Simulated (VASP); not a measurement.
Wanted: the native input for a VASP 6.6.1 run.

- Task: single point
- Functional: PBE
- Potentials or basis: VASP PAW PBE potentials, release 64 (Ga_d, Ni, O)
- Cutoff: 600 eV
- k mesh: 4 × 4 × 4
- Occupations: gaussian, width 0.2 eV
- Spin: collinear spin, ferromagnetic start
- Starting moments: [0.0, 2.0, 2.0, 0.0, 0.0, 0.0, 0.0, 0.0] μB
- Dipole correction: no
- Further INCAR settings: ALGO = Normal; EDIFF = 1e-06; NBANDS = 46

The structure of GaNi2O5 lies in POSCAR:

```
GaNi2O5
1.0
    0.0000000000      4.0862703778      4.0862703778
    4.0862703778      0.0000000000      4.0862703778
    4.0862703778      4.0862703778      0.0000000000
Ga Ni O
1 2 5
Direct
    0.5000000000      0.5000000000      0.5000000000
    0.2500000000      0.2500000000      0.2500000000
    0.7500000000      0.7500000000      0.7500000000
    0.6279520278      0.6279520278      0.6279520278
    0.6279520278      0.6279520278      0.1161439167
    0.6279520278      0.1161439167      0.6279520278
    0.1161439167      0.6279520278      0.6279520278
    0.0000000000      0.0000000000      0.0000000000
```

The cell was generated, and may not be a known phase.

The input as run:

INCAR

```
SYSTEM = GaNi2O5
PREC = Accurate
ENCUT = 600
EDIFF = 1E-6
ISMEAR = 0
SIGMA = 0.2
LREAL = .False.
LASPH = .True.
NELM = 200
ALGO = Normal
ISIF = 2
LWAVE = .False.
LCHARG = .False.
ISPIN = 2
MAGMOM = 0 2 2 0 0 0 0 0
LORBIT = 11
LMAXMIX = 4
GGA = PE
NBANDS = 46
GGA_COMPAT = .False.
```

KPOINTS

```
regular mesh
0
Gamma
  4 4 4
  0 0 0
```

Potentials or basis: VASP PAW PBE potentials, release 64 (Ga_d, Ni, O).

Command:

```sh
$ cat potpaw_PBE.64/Ga_d/POTCAR potpaw_PBE.64/Ni/POTCAR potpaw_PBE.64/O/POTCAR > POTCAR
$ mpirun -np 1 vasp_std > vasp.out
```

Results of the run:

| Property | Result |
| --- | --- |
| Pressure | 1.4 GPa |
| Largest force | 0.768 eV/Å |
| Net moment | 5.10 μB per cell |
| Site moments | Ga +0.11; Ni +1.18, +1.92; O +0.42, -0.07 (each value once) μB |
| Valence electrons inside the program's atomic spheres | Ga 11.92; Ni 8.52, 9.56; O 4.97, 4.63 (each value once) |

It took 13 min on 1 thread of Oxide Virtual Turin-like Processor, on a shared host, peak memory 0.43 GiB.
